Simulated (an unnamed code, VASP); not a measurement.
# One calculation of Al6Pt, two programs

```xyz
7
Lattice="5.8128 0.0000 0.0000 -2.9064 5.0340 0.0000 0.0000 0.0000 4.1601" Properties=species:S:1:pos:R:3 pbc="T T T"
Al    1.9561    0.0000    0.0000
Al   -0.9780    1.6940    0.0000
Al    1.9284    3.3400    0.0000
Al    3.8568    0.0000    0.0000
Al   -1.9284    3.3400    0.0000
Al    0.9780    1.6940    0.0000
Pt    0.0000    0.0000    2.0800
```

Alike in both runs: task relaxation of cell and atoms; functional PBE; k mesh 3 × 3 × 4; occupations gaussian, width 0.1 eV; no spin polarisation.

|  | VASP | unnamed code |
| --- | --- | --- |
| version | VASP 6.6.1 | unnamed code |
| potentials or method | VASP PAW PBE potentials, release 64 (Al, Pt), cutoff 500 eV | scalar-relativistic, plane waves, PAW |
| valence electrons in the cell | 28 | 36 |

|  | VASP | unnamed code | unnamed code less VASP |
| --- | --- | --- | --- |
| gap on the k mesh at the Fermi level, each at its own relaxed structure (eV) | none | none | - |
| relaxed volume (Å³/atom) | 20.84 | 20.86 | +0.018 |
| relaxed cell length with the largest relative difference (Å) | 2.754 | 2.755 | +0.0009 |

A gap of «none» marks a metal or a gap that the smearing closes. VASP's potentials hold 28 valence electrons a cell and the unnamed code's 36, so a difference there can come from the potentials and not from the codes.

The k mesh is coarse, so the values compare programs but aren't converged. Spin-orbit coupling is off throughout. Noted on VASP's run: the volume moved by over 15 %.

Time and hardware:

|  | VASP | unnamed code |
| --- | --- | --- |
| wall time | not given | 37 s |
| run on | 1 core | 1 thread |
| processor | Intel Xeon 6975P-C (Granite Rapids) | Intel Xeon Platinum 8259CL (Skylake/Cascade Lake) |
| launch command | `mpirun -np 1 vasp_std > vasp.out` | `dft run input.yaml --threads 1 --pin off --max-ram 2560MiB --backend cpu --events-out ev --progress --plain --runs-dir out` |

Each time is that of a single run on a shared host, so it is rough. The unnamed code's time covers its whole relaxation, of 16 steps. The unnamed code was a development build. These times show the scale of the cost.
